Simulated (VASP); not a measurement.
Wanted: the native input for a VASP 6.6.1 run.

```yaml
Task: single point
Functional: PBE
Dispersion: D3(BJ)
Potentials_or_basis: VASP PAW PBE potentials, release 64 (Al, P)
Cutoff: 400 eV
k_mesh: 9 × 9 × 1
Occupations: gaussian, width 0.05 eV
Spin: no spin polarisation
Dipole_correction: yes
Further_INCAR_settings: ALGO = Normal; EDIFF = 1e-06; NBANDS = 16; NELMDL = -8
```

The structure of AlP lies in POSCAR:

```
AlP
1.0
    3.9268567194      0.0000000000      0.0000000000
   -1.9634283597      3.4007576761      0.0000000000
    0.0000000000      0.0000000000     17.5035401917
Al P
2 2
Direct
    0.3333333333      0.6666666667      0.2570908485
    0.3333333333      0.8333333333      0.4328071458
    0.6666666667      0.3333333333      0.2359154229
    0.0000000000      1.1666666667      0.4539216994
```

This cell differs from its parent crystal: layers slid over each other, then relaxed in part.

The input as run:

INCAR

```
ALGO     = Normal         # electronic algorithm
DIPOL    = 0.5 0.5 0.345
EDIFF    = 1E-6           # SCF threshold, eV
ENCUT    = 400            # plane-wave cutoff, eV
GGA      = PE             # functional
GGA_COMPAT= False        
IDIPOL   = 3            
ISIF     = 2              # what is computed and relaxed
ISMEAR   = 0              # smearing method
IVDW     = 12             # dispersion correction
LASPH    = True           # aspherical terms in the spheres
LCHARG   = False          # write CHGCAR
LDIPOL   = True         
LREAL    = False          # projectors in reciprocal space
LWAVE    = False          # write WAVECAR
NBANDS   = 16             # bands
NELM     = 120            # most SCF steps
NELMDL   = -8           
PREC     = Accurate       # precision mode
SIGMA    = 0.05           # smearing width, eV
```

KPOINTS

```
k-points
0
Gamma
  9 9 1
```

Potentials or basis: VASP PAW PBE potentials, release 64 (Al, P).

Run with:

```sh
$ cat potpaw_PBE.64/Al/POTCAR potpaw_PBE.64/P/POTCAR > POTCAR
$ mpirun -np 1 vasp_std > vasp.out
```

Results of the run:

* Largest force: 0.144 eV/Å
* Band gap on the k mesh: 0.74 eV
* Dispersion energy per atom: -0.189 eV

Caveat: the cell differs from its parent crystal (layers slid over each other, then relaxed in part); semilocal functionals underestimate gaps, and a narrow one can read as zero.

Wall time 2.8 min on 1 thread of Intel(R) Xeon(R) Processor (Emerald Rapids) (shared host), peak memory 0.33 GiB.
